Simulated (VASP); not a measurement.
Input of a VASP 6.6.1 run:

The input INCAR:

```
SYSTEM = MgGe2N3
ALGO = Normal
EDIFF = 1E-6
ENCUT = 600
GGA = PE
GGA_COMPAT = .FALSE.
ISIF = 2
ISMEAR = 0
LASPH = .TRUE.
LCHARG = .TRUE.
LELF = .TRUE.
LREAL = .FALSE.
LVHAR = .TRUE.
LWAVE = .FALSE.
NBANDS = 32
NELM = 120
PREC = Accurate
SIGMA = 0.2
```

File KPOINTS:

```
k-points
0
G
  6 6 2
  0 0 0
```

Contents of POSCAR:

```
MgGe2N3
1.0
    3.2539696962     -0.0000000028      0.0000000000
   -1.6269848456      2.8180204214      0.0000000000
    0.0000000000      0.0000000000      8.2682683651
Mg Ge N
1 2 3
Direct
    0.0000000000      0.0000000000      0.0000000000
    0.6666666667      0.3333333333      0.7060391676
    0.6666666667      0.3333333333      0.2939608324
    0.6666666667      0.3333333333      0.5000000000
    0.3333333333      0.6666666667      0.8149515960
    0.3333333333      0.6666666667      0.1850484040
```

Potentials or basis: VASP PAW PBE potentials, release 64 (Mg, Ge_d, N).

Command:

```bash
$ cat potpaw_PBE.64/Mg/POTCAR potpaw_PBE.64/Ge_d/POTCAR potpaw_PBE.64/N/POTCAR > POTCAR
$ mpirun -np 1 vasp_std > vasp.out
```

(1) Predict the pressure.

(2) What does it give for the band gap on the k mesh?

(3) Predict the largest force.

Answers

(1) -0.3 GPa.

(2) zero (an odd number of electrons rules out a gap without spin polarisation).

(3) 0.155 eV/Å.

Caveat: the k points lie up to 0.38 Å⁻¹ apart, too coarse for converged energies and pressures of a metal; an odd number of electrons without spin polarisation forces a metal; a magnetic or distorted state may lie lower.

Cost: the PBE single point behind this (6 atoms in its input) took 40 s of wall time on one MPI rank of Intel Xeon (Emerald Rapids). The host was shared, so the time is rough.
